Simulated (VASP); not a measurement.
# Ir (Pm-3m) in VASP: relaxation of cell and atoms with LDA

Aim: the relaxation of cell and atoms of Ir with LDA.

Everything below comes from runs of VASP 6.6.1. Logs are shortened: lines on timing, memory, paths and dates and some standing lists are left out, and cuts for length are marked.

## 1. The cell of the first run

The structure is cubic, space group Pm-3m (No. 221). Conventional cell: a = 2.327 Å, b = 2.327 Å, c = 2.327 Å, α = 90.00°, β = 90.00°, γ = 90.00°. Ir (site symmetry m-3m) has 6 Ir at 2.33 Å within 3.1 Å.

This isn't the form of Ir at room conditions, which is fcc.

## 2. Relaxation of cell and atoms, LDA, target pressure 130 GPa, at which the enthalpy is minimised

INCAR reads:

```
PREC = Accurate
ENCUT = 500
EDIFF = 1E-7
ISMEAR = -1
SIGMA = 0.08
LREAL = False
LASPH = True
NELM = 120
ALGO = Normal
ISIF = 3
LWAVE = False
LCHARG = False
IBRION = 2
NSW = 32
EDIFFG = -0.005
PSTRESS = 1300.0
GGA_COMPAT = False
NELMIN = 4
```

KPOINTS reads:

```
regular mesh
0
Gamma
  17 17 17
```

POSCAR reads:

```
Ir
1.0
    2.3270905956      0.0000000000      0.0000000000
    0.0000000000      2.3270905956      0.0000000000
    0.0000000000      0.0000000000      2.3270905956
Ir
1
Direct
    0.0000000000      0.0000000000      0.0000000000
```

Potentials or basis: VASP PAW LDA potentials, release 64 (Ir).

Run with:

```sh
$ cat potpaw_LDA.64/Ir/POTCAR > POTCAR
$ mpirun -np 1 vasp_std > vasp.out
```

OUTCAR:

```text
PREC = Accurate
   ENCUT = 500
   EDIFF = 1E-7
   ISMEAR = -1
   LREAL = False
   LASPH = True
   NELM = 120
   ISIF = 3
   IBRION = 2
   NSW = 32
   EDIFFG = -0.005
   PSTRESS = 1300.0
   NELMIN = 4

 ion  position               nearest neighbor table
   1  0.000  0.000  0.000-

  LATTYP: Found a simple cubic cell.
 ALAT       =     2.3270905956

  Lattice vectors:

 A1 = (   2.3270905956,   0.0000000000,   0.0000000000)
 A2 = (   0.0000000000,   2.3270905956,   0.0000000000)
 A3 = (   0.0000000000,   0.0000000000,   2.3270905956)

Analysis of symmetry for initial positions (statically):
=====================================================================
 Subroutine PRICEL returns:
 Original cell was already a primitive cell.

 Routine SETGRP: Setting up the symmetry group for a
 simple cubic supercell.

 Subroutine GETGRP returns: Found 48 space group operations
 (whereof 48 operations were pure point group operations)
 out of a pool of 48 trial point group operations.

The static configuration has the point symmetry O_h .

Analysis of symmetry for dynamics (positions and initial velocities):
=====================================================================
 Subroutine PRICEL returns:
 Original cell was already a primitive cell.

 Routine SETGRP: Setting up the symmetry group for a
 simple cubic supercell.

 Subroutine GETGRP returns: Found 48 space group operations
 (whereof 48 operations were pure point group operations)
 out of a pool of 48 trial point group operations.

The dynamic configuration has the point symmetry O_h .

 Subroutine INISYM returns: Found 48 space group operations
 (whereof 48 operations are pure point group operations),
 and found     1 'primitive' translations

----------------------------------------------------------------------------------------

                                     Primitive cell

  volume of cell :      12.6020

  direct lattice vectors                    reciprocal lattice vectors
     2.327090596  0.000000000  0.000000000     0.429721130  0.000000000  0.000000000
     0.000000000  2.327090596  0.000000000     0.000000000  0.429721130  0.000000000
     0.000000000  0.000000000  2.327090596     0.000000000  0.000000000  0.429721130

  length of vectors
     2.327090596  2.327090596  2.327090596     0.429721130  0.429721130  0.429721130

  position of ions in fractional coordinates (direct lattice)
     0.000000000  0.000000000  0.000000000

  ion indices of the primitive-cell ions
   primitive index   ion index
                 1           1

----------------------------------------------------------------------------------------

 KPOINTS: regular mesh

Automatic generation of k-mesh.
 Grid dimensions read from file:
 generate k-points for:   17   17   17

 Generating k-lattice:

  Cartesian coordinates                     Fractional coordinates (reciprocal lattice)
     0.025277714  0.000000000  0.000000000     0.058823529  0.000000000  0.000000000
     0.000000000  0.025277714  0.000000000     0.000000000  0.058823529  0.000000000
     0.000000000  0.000000000  0.025277714     0.000000000  0.000000000  0.058823529

  Length of vectors
     0.025277714  0.025277714  0.025277714

  Shift w.r.t. Gamma in fractional coordinates (k-lattice)
     0.000000000  0.000000000  0.000000000

 Subroutine IBZKPT returns following result:
 ===========================================

 Found    165 irreducible k-points:

 Following reciprocal coordinates:
            Coordinates               Weight
  0.000000  0.000000  0.000000      1.000000
  0.058824  0.000000  0.000000      6.000000
  0.117647  0.000000  0.000000      6.000000
  0.176471  0.000000  0.000000      6.000000
  0.235294  0.000000  0.000000      6.000000
  0.294118  0.000000  0.000000      6.000000
[... 16 lines left out ...]
  0.411765  0.117647  0.000000     24.000000
  0.470588  0.117647  0.000000     24.000000
 [... further k-points ...]
   k-points           NKPTS =    165   k-points in BZ     NKDIM =    165   number of bands    NBANDS=      8
   number of dos      NEDOS =    301   number of ions     NIONS =      1
   total plane-waves  NPLWV =   5832
   dimension x,y,z NGX =    18 NGY =   18 NGZ =   18
   dimension x,y,z NGXF=    36 NGYF=   36 NGZF=   36
   ions per type =               1
   NGX,Y,Z   is equivalent  to a cutoff of  12.86, 12.86, 12.86 a.u.
   NGXF,Y,Z  is equivalent  to a cutoff of  25.72, 25.72, 25.72 a.u.
 SYSTEM =  unknown system
   PREC   = accura    normal or accurate (medium, high low for compatibility)
   ISTART =      0    job   : 0-new  1-cont  2-samecut
   ICHARG =      2    charge: 1-file 2-atom 10-const
   ISPIN  =      1    spin polarized calculation?
   LNONCOLLINEAR =      F non collinear calculations
   LSORBIT =      F    spin-orbit coupling
   LASPH  =      T    aspherical Exc in radial PAW
   ENCUT  =  500.0 eV  36.75 Ry    6.06 a.u.   4.24  4.24  4.24*2*pi/ulx,y,z
   NELM   =    120;   NELMIN=  4; NELMDL= -5     # of ELM steps
   EDIFF  = 0.1E-06   stopping-criterion for ELM
   LREAL  =      F    real-space projection
   EDIFFG = -.5E-02   stopping-criterion for IOM
   NSW    =     32    number of steps for IOM
   IBRION =      2    ionic relax: 0-MD 1-quasi-New 2-CG
   NFREE  =      1    steps in history (QN), initial steepest desc. (CG)
   ISIF   =      3    stress and relaxation
   ISYM   =      2    0-nonsym 1-usesym 2-fastsym
   POTIM  = 0.5000    time-step for ionic-motion
   TEBEG  =    0.0;   TEEND  =   0.0 temperature during run
   PSTRESS= 1300.0 pullay stress
   NELECT =       9.0000    total number of electrons
   NUPDOWN=      -1.0000    fix difference up-down
   EMIN   =  10.00;   EMAX   =-10.00  energy-range for DOS
   EFERMI =   0.00;   METHOD = LEGACY
   ISMEAR =    -1;   SIGMA  =   0.08  broadening in eV -4-tet -1-fermi 0-gaus
   EFERMI_NEDOS =   21; number of points for ismear=-14 and -15
   IALGO  =     38    algorithm
   IMIX   =      4    mixing-type and parameters
     AMIX     =   0.40;   BMIX     =  1.00
     AMIX_MAG =   1.60;   BMIX_MAG =  1.00
  volume/ion in A,a.u.               =      12.60        85.04
  Fermi-wavevector in a.u.,A,eV,Ry     =   1.463330  2.765293 29.134641  2.141336
  Thomas-Fermi vector in A             =   2.579438
   LORBIT       =      0    0 simple, 1 ext, 2 COOP (PROOUT), +10 PAW based schemes
   GGA     = CA    functional components
   LHFCALC =     F    Hartree Fock is set to
   AEXX    =    0.0000 exact exchange contribution
   IVDW    =     0    specifies the selected vdW correction
   LEPSILON=     F    determine dielectric tensor
   LRPA    =     F    only Hartree local field effects (RPA)
 conjugate gradient relaxation of ions
 non-spin polarized calculation
  energy-cutoff  :      500.00
  volume of cell :       12.60
 maximum number of plane-waves:       341
 NGX is ok and might be reduce to    18

--------------------------------------- Ionic step        1  -------------------------------------------

 number of electron       8.9999999 magnetization

 Free energy of the ion-electron system (eV)
  ---------------------------------------------------
  ext. energy  EPLUGINS =         0.00000000
  ---------------------------------------------------
  free energy    TOTEN  =        -8.08481815 eV

  energy without entropy =       -8.06852638  energy(sigma->0) =       -8.07667226

------------------------ aborting loop because EDIFF is reached ----------------------------------------

  FORCE on cell =-STRESS in cart. coord.  units (eV):
  Direction    XX          YY          ZZ          XY          YZ          ZX
  --------------------------------------------------------------------------------------
  -------------------------------------------------------------------------------------
  Total       10.4128340     10.4128340     10.4128340      0.0000000     -0.0000000      0.0000000
  in kB     1323.8526705   1323.8526705   1323.8526705      0.0000000     -0.0000000      0.0000000
  external PRESSURE =      23.8526705 kB  Pullay stress =    1300.0000000 kB

 VOLUME and BASIS-vectors are now :
 -----------------------------------------------------------------------------
  energy-cutoff  :      500.00
  volume of cell :       12.60
      direct lattice vectors                 reciprocal lattice vectors
     2.327090596  0.000000000  0.000000000     0.429721130  0.000000000  0.000000000
     0.000000000  2.327090596  0.000000000     0.000000000  0.429721130  0.000000000
     0.000000000  0.000000000  2.327090596     0.000000000  0.000000000  0.429721130
[... 44 lines left out ...]
  FREE ENERGIE OF THE ION-ELECTRON SYSTEM (eV)
  ---------------------------------------------------
  free  energy   TOTEN  =        -8.3465941211 eV

  energy  without entropy=       -8.3291973609  energy(sigma->0) =       -8.33789574

  enthalpy is  TOTEN    =         2.1587920028 eV   P V=       10.5053861239

--------------------------------------- Ionic step        3  -------------------------------------------

 number of electron       8.9999998 magnetization

 Free energy of the ion-electron system (eV)
  ---------------------------------------------------
  ext. energy  EPLUGINS =         0.00000000
  ---------------------------------------------------
  free energy    TOTEN  =        -8.11504907 eV

  energy without entropy =       -8.09864273  energy(sigma->0) =       -8.10684590

 E-fermi :  12.2629     XC(G=0): -14.6283

 val. band max:       12.1887803436   @ k =   0.2353   0.1765   0.0000
 cond. band min:      12.2649160165   @ k =   0.4118   0.3529   0.0000
 fundamental gap:      0.0761356729
 Fermi energy:        12.2629193809

 k-point     1 :       0.0000    0.0000    0.0000
  band No.  band energies     occupation
      1       0.3111      2.00000
      2       3.3030      2.00000
      3       3.3030      2.00000
      4      14.4462      0.00000
      5      14.4462      0.00000
      6      14.4462      0.00000
      7      29.8398      0.00000
      8      29.8398      0.00000

 k-point     2 :       0.0588    0.0000    0.0000
  band No.  band energies     occupation
      1       0.4569      2.00000
      2       3.3371      2.00000
      3       3.4719      2.00000
      4      14.2317      0.00000
      5      14.2317      0.00000
      6      14.4620      0.00000
      7      29.0154      0.00000
      8      30.1372      0.00000
[... 221 lines left out ...]
 k-point    23 :       0.4118    0.1176    0.0000
  band No.  band energies     occupation
      1       4.0279      2.00000
      2       5.0691      2.00000
      3       7.6208      2.00000
      4      10.2685      2.00000
      5      12.0330      1.89308
      6      14.2038      0.00000
      7      21.3272      0.00000
      8      29.8282      0.00000

 k-point    24 :       0.4706    0.1176    0.0000
  band No.  band energies     occupation
      1       4.2519      2.00000
      2       5.2426      2.00000
      3       7.3847      2.00000
      4      10.0382      2.00000
      5      12.6114      0.02533
      6      14.2424      0.00000
      7      21.1487      0.00000
      8      29.4557      0.00000

 [... further k-points ...]

------------------------ aborting loop because EDIFF is reached ----------------------------------------

  FORCE on cell =-STRESS in cart. coord.  units (eV):
  Direction    XX          YY          ZZ          XY          YZ          ZX
  --------------------------------------------------------------------------------------
  -------------------------------------------------------------------------------------
  Total       10.2530506     10.2530506     10.2530506      0.0000000     -0.0000000     -0.0000000
  in kB     1299.7301761   1299.7301761   1299.7301761      0.0000000     -0.0000000     -0.0000000
  external PRESSURE =      -0.2698239 kB  Pullay stress =    1300.0000000 kB

 VOLUME and BASIS-vectors are now :
 -----------------------------------------------------------------------------
  energy-cutoff  :      500.00
  volume of cell :       12.64
      direct lattice vectors                 reciprocal lattice vectors
     2.329361147  0.000000000  0.000000000     0.429302258 -0.000000000  0.000000000
     0.000000000  2.329361147  0.000000000    -0.000000000  0.429302258  0.000000000
    -0.000000000 -0.000000000  2.329361147    -0.000000000 -0.000000000  0.429302258

 POSITION                                       TOTAL-FORCE (eV/Angst)
 -----------------------------------------------------------------------------------
      0.00000      0.00000      0.00000         0.000000     -0.000000      0.000000
 -----------------------------------------------------------------------------------
    total drift:                                0.000000      0.000000      0.000000

  FREE ENERGIE OF THE ION-ELECTRON SYSTEM (eV)
  ---------------------------------------------------
  free  energy   TOTEN  =        -8.1150490689 eV

  energy  without entropy=       -8.0986427274  energy(sigma->0) =       -8.10684590

  enthalpy is  TOTEN    =         2.1401300897 eV   P V=       10.2551791586

 reached required accuracy - stopping structural energy minimisation
```

Wall time 28 s (1 thread of Intel Xeon 8481C, shared host); peak memory 0.13 GiB.

Results:

```
Free energy                                                : -8.1150 eV
Relaxed volume                                             : 12.64 Å³/atom
Relaxed cell                                               : a = 2.329 Å, b = 2.329 Å, c = 2.329 Å, α = 90.00°, β = 90.00°, γ = 90.00°
Space group after relaxing (to 0.1 Å)                      : Pm-3m (No. 221)
Energy change on relaxing (the run minimises the enthalpy) : -30.2 meV/atom
Ionic steps                                                : 3
Pressure after relaxing                                    : 130.0 GPa
Band gap on the k mesh                                     : zero (an odd number of electrons rules out a gap without spin polarisation)
```

The path:
```tsv
step	energy change (eV)	largest force (eV/Å)	pressure (GPa)	volume (Å³)
1	0.0000	0.0000	132.39	12.60
2	-0.2618	0.0000	110.99	12.95
3	-0.0302	0.0000	129.97	12.64
```

Final structure:
```
Ir
1.0
     2.32936    0.00000    0.00000
     0.00000    2.32936    0.00000
     0.00000    0.00000    2.32936
Ir
1
Direct
  0.00000 0.00000 0.00000
```

Caveat: the cell is relaxed towards a set pressure, so the run minimises the enthalpy, not the energy; spin-orbit coupling is left out, which moves the levels of the heavy elements.

The gap in the log of VASP goes by the Fermi energy; the results here count the filled bands.